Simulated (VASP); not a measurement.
# SnO (P4/nmm) in VASP: notebook

Aim: see how the results for SnO move with the level of theory and the settings. Levels: PBEsol, revPBE. Tasks: single point.

Everything below comes from runs of VASP 6.6.1. Logs are shortened: lines on timing, memory, paths and dates and some standing lists are left out, and cuts for length are marked.

### 1 The cell of the first run

It takes space group P4/nmm (No. 129, tetragonal). The conventional cell has a = 3.814 Å, b = 3.814 Å, c = 4.887 Å, α = 90.00°, β = 90.00°, γ = 90.00°. Sn (site symmetry 4mm) has 4 O at 2.23 Å within 2.9 Å. Within 2.9 Å of O (site symmetry -4m2) lie 4 Sn at 2.23 Å and 4 O at 2.70 Å.

### 2 Single point, PBEsol, non-collinear spin, zero start, spin-orbit coupling

File INCAR:

```
  ALGO = Normal
  EDIFF = 1E-6
  ENCUT = 520
  GGA = PS
  GGA_COMPAT = False
  ISIF = 2
  ISMEAR = -1
  LASPH = True
  LCHARG = False
  LNONCOLLINEAR = True
  LORBIT = 11
  LORBMOM = True
  LREAL = False
  LSORBIT = True
  LWAVE = False
  MAGMOM = 0 0 0 0 0 0 0 0 0 0 0 0
  NBANDS = 54
  NELM = 150
  PREC = Accurate
  SIGMA = 0.05
```

File KPOINTS:

```
k-points
0
Gamma
  5 5 5
```

File POSCAR:

```
SnO
1.0
    3.8136952200      0.0000000000      0.0000000000
    0.0000000000      3.8136952200      0.0000000000
    0.0000000000      0.0000000000      4.8869133000
Sn O
2 2
Direct
    0.5000000000      0.0000000000      0.7646261400
    0.0000000000      0.5000000000      0.2353738600
    0.0000000000      0.0000000000      0.0000000000
    0.5000000000      0.5000000000      0.0000000000
```

Potentials or basis: VASP PAW PBE potentials, release 64 (Sn_d, O).

Launch:

```sh
$ cat potpaw_PBE.64/Sn_d/POTCAR potpaw_PBE.64/O/POTCAR > POTCAR
$ mpirun -np 1 vasp_ncl > vasp.out
```

OUTCAR:

```text
EDIFF = 1E-6
   ENCUT = 520
   GGA = PS
   ISIF = 2
   ISMEAR = -1
   LASPH = True
   LNONCOLLINEAR = True
   LORBIT = 11
   LREAL = False
   LSORBIT = True
   NELM = 150
   PREC = Accurate

 ion  position               nearest neighbor table
   1  0.500  0.000  0.765-   3 2.23   4 2.23   4 2.23   3 2.23   2 3.54   2 3.54   2 3.54   2 3.54
                             2 3.74   2 3.74   2 3.74   2 3.74
   2  0.000  0.500  0.235-   3 2.23   4 2.23   3 2.23   4 2.23   1 3.54   1 3.54   1 3.54   1 3.54
                             1 3.74   1 3.74   1 3.74   1 3.74
   3  0.000  0.000  0.000-   1 2.23   2 2.23   2 2.23   1 2.23
   4  0.500  0.500  0.000-   1 2.23   2 2.23   1 2.23   2 2.23

  LATTYP: Found a simple tetragonal cell.
 ALAT       =     3.8136952200
 C/A-ratio  =     1.2814116016

  Lattice vectors:

 A1 = (   3.8136952200,   0.0000000000,   0.0000000000)
 A2 = (   0.0000000000,   3.8136952200,   0.0000000000)
 A3 = (   0.0000000000,   0.0000000000,   4.8869133000)

Analysis of symmetry for initial positions (statically):
=====================================================================
 Subroutine PRICEL returns:
 Original cell was already a primitive cell.

 Routine SETGRP: Setting up the symmetry group for a
 simple tetragonal supercell.

 Subroutine GETGRP returns: Found 16 space group operations
 (whereof  8 operations were pure point group operations)
 out of a pool of 16 trial point group operations.

The static configuration has the point symmetry D_2d.
 The point group associated with its full space group is D_4h.

Analysis of symmetry for dynamics (positions and initial velocities):
=====================================================================
 Subroutine PRICEL returns:
 Original cell was already a primitive cell.

 Routine SETGRP: Setting up the symmetry group for a
 simple tetragonal supercell.

 Subroutine GETGRP returns: Found 16 space group operations
 (whereof  8 operations were pure point group operations)
 out of a pool of 16 trial point group operations.

The dynamic configuration has the point symmetry D_2d.
 The point group associated with its full space group is D_4h.

Analysis of structural, dynamic, and magnetic symmetry:
=====================================================================
 Subroutine PRICEL returns:
 Original cell was already a primitive cell.

 Routine SETGRP: Setting up the symmetry group for a
 simple tetragonal supercell.

 Subroutine GETGRP returns: Found 16 space group operations
 (whereof  8 operations were pure point group operations)
 out of a pool of 16 trial point group operations.

The overall configuration has the point symmetry D_2d.
 The point group associated with its full space group is D_4h.

 Subroutine INISYM returns: Found 16 space group operations
 (whereof  8 operations are pure point group operations),
 and found     1 'primitive' translations

----------------------------------------------------------------------------------------

                                     Primitive cell

  volume of cell :      71.0766

  direct lattice vectors                    reciprocal lattice vectors
     3.813695220  0.000000000  0.000000000     0.262212878  0.000000000  0.000000000
     0.000000000  3.813695220  0.000000000     0.000000000  0.262212878  0.000000000
     0.000000000  0.000000000  4.886913300     0.000000000  0.000000000  0.204628144

  length of vectors
     3.813695220  3.813695220  4.886913300     0.262212878  0.262212878  0.204628144

  position of ions in fractional coordinates (direct lattice)
     0.500000000  0.000000000  0.764626140
     0.000000000  0.500000000  0.235373860
     0.000000000  0.000000000  0.000000000
     0.500000000  0.500000000  0.000000000

  ion indices of the primitive-cell ions
   primitive index   ion index
                 1           1
                 2           2
                 3           3
                 4           4

----------------------------------------------------------------------------------------

 KPOINTS: k-points

Automatic generation of k-mesh.
 Grid dimensions read from file:
 generate k-points for:    5    5    5

 Generating k-lattice:

  Cartesian coordinates                     Fractional coordinates (reciprocal lattice)
     0.052442576  0.000000000  0.000000000     0.200000000  0.000000000  0.000000000
     0.000000000  0.052442576  0.000000000     0.000000000  0.200000000  0.000000000
     0.000000000  0.000000000  0.040925629     0.000000000  0.000000000  0.200000000

  Length of vectors
     0.052442576  0.052442576  0.040925629
[... 60 lines left out ...]
   EMIN   =  10.00;   EMAX   =-10.00  energy-range for DOS
   EFERMI =   0.00;   METHOD = LEGACY
   ISMEAR =    -1;   SIGMA  =   0.05  broadening in eV -4-tet -1-fermi 0-gaus
   EFERMI_NEDOS =   21; number of points for ismear=-14 and -15
   IALGO  =     38    algorithm
   IMIX   =      4    mixing-type and parameters
     AMIX     =   0.40;   BMIX     =  1.00
     AMIX_MAG =   1.60;   BMIX_MAG =  1.00
  volume/ion in A,a.u.               =      17.77       119.91
  Fermi-wavevector in a.u.,A,eV,Ry     =   1.351614  2.554180 24.855939  1.826860
  Thomas-Fermi vector in A             =   2.479021
   LORBIT       =     11    0 simple, 1 ext, 2 COOP (PROOUT), +10 PAW based schemes
   GGA     = PS    functional components
   LHFCALC =     F    Hartree Fock is set to
   AEXX    =    0.0000 exact exchange contribution
   IVDW    =     0    specifies the selected vdW correction
   LEPSILON=     F    determine dielectric tensor
   LRPA    =     F    only Hartree local field effects (RPA)
  energy-cutoff  :      520.00
  volume of cell :       71.08
 maximum number of plane-waves:      3854
   NGX = 15   NGY = 15   NGZ = 19

 number of electron      40.0000000 magnetization       0.0000000      0.0000000      0.0000000

 number of electron      39.9999974 magnetization      -0.0000000     -0.0000000     -0.0000000

 number of electron      39.9999978 magnetization       0.0000000      0.0000000     -0.0000000

 number of electron      39.9999978 magnetization      -0.0000000     -0.0000000      0.0000000

 Free energy of the ion-electron system (eV)
  ---------------------------------------------------
  ext. energy  EPLUGINS =         0.00000000
  ---------------------------------------------------
  free energy    TOTEN  =       -24.28223170 eV

  energy without entropy =      -24.28213693  energy(sigma->0) =      -24.28218431

 E-fermi :   7.0615     XC(G=0): -10.4013

 val. band max:        6.8183967594   @ k =   0.0000   0.0000   0.0000
 cond. band min:       7.3672434098   @ k =   0.4000   0.4000   0.0000
 fundamental gap:      0.5488466503
 Fermi energy:         7.0614562799

 k-point     1 :       0.0000    0.0000    0.0000
  band No.  band energies     occupation
      1     -15.3695      1.00000
      2     -15.3695      1.00000
      3     -15.1962      1.00000
      4     -15.1962      1.00000
      5     -15.1736      1.00000
      6     -15.1736      1.00000
[... 979 lines left out ...]
     51      13.2461      0.00000
     52      13.2461      0.00000
 [bands above 52 left out]

------------------------ aborting loop because EDIFF is reached ----------------------------------------

  FORCE on cell =-STRESS in cart. coord.  units (eV):
  Direction    XX          YY          ZZ          XY          YZ          ZX
  --------------------------------------------------------------------------------------
  -------------------------------------------------------------------------------------
  Total       -0.1152067     -0.1152067     -0.1441758      0.0000000      0.0000000      0.0000000
  in kB       -2.5969377     -2.5969377     -3.2499481      0.0000000      0.0000000      0.0000000
  external PRESSURE =      -2.8146078 kB  Pullay stress =       0.0000000 kB

 VOLUME and BASIS-vectors are now :
 -----------------------------------------------------------------------------
  energy-cutoff  :      520.00
  volume of cell :       71.08
      direct lattice vectors                 reciprocal lattice vectors
     3.813695220  0.000000000  0.000000000     0.262212878  0.000000000  0.000000000
     0.000000000  3.813695220  0.000000000     0.000000000  0.262212878  0.000000000
     0.000000000  0.000000000  4.886913300     0.000000000  0.000000000  0.204628144

 POSITION                                       TOTAL-FORCE (eV/Angst)
 -----------------------------------------------------------------------------------
      1.90685      0.00000      3.73666        -0.000000      0.000000     -0.155952
      0.00000      1.90685      1.15025         0.000000      0.000000      0.155952
      0.00000      0.00000      0.00000         0.000000     -0.000000      0.000000
      1.90685      1.90685      0.00000         0.000000      0.000000      0.000000
 -----------------------------------------------------------------------------------
    total drift:                                0.000000      0.000000      0.000000

  FREE ENERGIE OF THE ION-ELECTRON SYSTEM (eV)
  ---------------------------------------------------
  free  energy   TOTEN  =       -24.2822316974 eV

  energy  without entropy=      -24.2821369272  energy(sigma->0) =      -24.28218431

 orbital moment (x)

 # of ion     p       d       tot
 ----------------------------------------
  1         0.000   0.000   0.000
  2         0.000  -0.000  -0.000
  3         0.000   0.000   0.000
  4         0.000   0.000   0.000
 ----------------------------------------
            0.000  -0.000  -0.000

 orbital moment (y)

 # of ion     p       d       tot
 ----------------------------------------
  1         0.000  -0.000   0.000
  2        -0.000   0.000  -0.000
  3         0.000   0.000   0.000
  4         0.000   0.000   0.000
 ----------------------------------------
           -0.000   0.000  -0.000

 orbital moment (z)

 # of ion     p       d       tot
 ----------------------------------------
  1         0.000   0.000   0.000
  2         0.000  -0.000  -0.000
  3         0.000   0.000   0.000
  4        -0.000   0.000  -0.000
 ----------------------------------------
           -0.000  -0.000  -0.000

 Spin-Orbit-Coupling matrix elements

 Ion:    1  E_soc:     -0.0772213
 l=   1
     0.0000000    -0.0074751    -0.0055652
    -0.0074751     0.0000000    -0.0074751
    -0.0055652    -0.0074751     0.0000000
 l=   2
     0.0000000    -0.0012156     0.0000000    -0.0012156    -0.0047713
    -0.0012156     0.0000000    -0.0036734    -0.0011794    -0.0011832
     0.0000000    -0.0036734     0.0000000    -0.0036734     0.0000000
    -0.0012156    -0.0011794    -0.0036734     0.0000000    -0.0011832
    -0.0047713    -0.0011832     0.0000000    -0.0011832     0.0000000
 l=   3
     0.0000000     0.0000000     0.0000000     0.0000000     0.0000000     0.0000000     0.0000000
     0.0000000     0.0000000     0.0000000     0.0000000     0.0000000     0.0000000     0.0000000
     0.0000000     0.0000000     0.0000000     0.0000000     0.0000000     0.0000000     0.0000000
     0.0000000     0.0000000     0.0000000     0.0000000     0.0000000     0.0000000     0.0000000
[... 49 lines left out ...]
 l=   2
     0.0000000     0.0000000     0.0000000     0.0000000     0.0000000
     0.0000000     0.0000000     0.0000000     0.0000000     0.0000000
     0.0000000     0.0000000     0.0000000     0.0000000     0.0000000
     0.0000000     0.0000000     0.0000000     0.0000000     0.0000000
     0.0000000     0.0000000     0.0000000     0.0000000     0.0000000
 l=   3
     0.0000000     0.0000000     0.0000000     0.0000000     0.0000000     0.0000000     0.0000000
     0.0000000     0.0000000     0.0000000     0.0000000     0.0000000     0.0000000     0.0000000
     0.0000000     0.0000000     0.0000000     0.0000000     0.0000000     0.0000000     0.0000000
     0.0000000     0.0000000     0.0000000     0.0000000     0.0000000     0.0000000     0.0000000
     0.0000000     0.0000000     0.0000000     0.0000000     0.0000000     0.0000000     0.0000000
     0.0000000     0.0000000     0.0000000     0.0000000     0.0000000     0.0000000     0.0000000
     0.0000000     0.0000000     0.0000000     0.0000000     0.0000000     0.0000000     0.0000000

 total charge

# of ion       s       p       d       tot
------------------------------------------
    1        1.251   0.797  10.079  12.127
    2        1.251   0.797  10.079  12.127
    3        1.573   3.416   0.000   4.989
    4        1.573   3.416   0.000   4.989
--------------------------------------------------
tot          5.648   8.426  20.158  34.233

 magnetization (x)

# of ion       s       p       d       tot
------------------------------------------
    1        0.000   0.000   0.000   0.000
    2        0.000   0.000   0.000   0.000
    3        0.000   0.000   0.000   0.000
    4        0.000   0.000   0.000   0.000
--------------------------------------------------
tot          0.000   0.000   0.000   0.000

 magnetization (y)

# of ion       s       p       d       tot
------------------------------------------
    1       -0.000   0.000  -0.000  -0.000
    2       -0.000   0.000   0.000   0.000
    3        0.000  -0.000   0.000  -0.000
    4       -0.000  -0.000   0.000  -0.000
--------------------------------------------------
tot         -0.000  -0.000  -0.000  -0.000

 magnetization (z)

# of ion       s       p       d       tot
------------------------------------------
    1        0.000   0.000   0.000   0.000
    2        0.000   0.000   0.000   0.000
    3        0.000   0.000   0.000   0.000
    4        0.000   0.000   0.000   0.000
--------------------------------------------------
tot          0.000   0.000   0.000   0.000
```

Wall time 68 s (1 thread of Intel Xeon 6975P-C (Granite Rapids), shared host); peak memory 0.33 GiB.

Results:

```
Free energy                                           : -24.2822 eV
Pressure                                              : -0.3 GPa
Largest force                                         : 0.156 eV/Å
Net moment                                            : 0.00 μB per cell
Valence electrons inside the program's atomic spheres : Sn 12.13; O 4.99
```

Forces in eV/Å, atoms in the order of the input:
```
Sn   0.000  0.000 -0.156
Sn   0.000  0.000  0.156
O    0.000  0.000  0.000
O    0.000  0.000  0.000
```

Moments on the atoms (μB; x, y, z):
```
Sn  0.00 0.00 0.00
Sn  0.00 0.00 0.00
O   0.00 0.00 0.00
O   0.00 0.00 0.00
```

Caveat: the PAW data sets were made with another functional, which shifts forces and pressure a little.

(Part 1 of 2 ends here.)
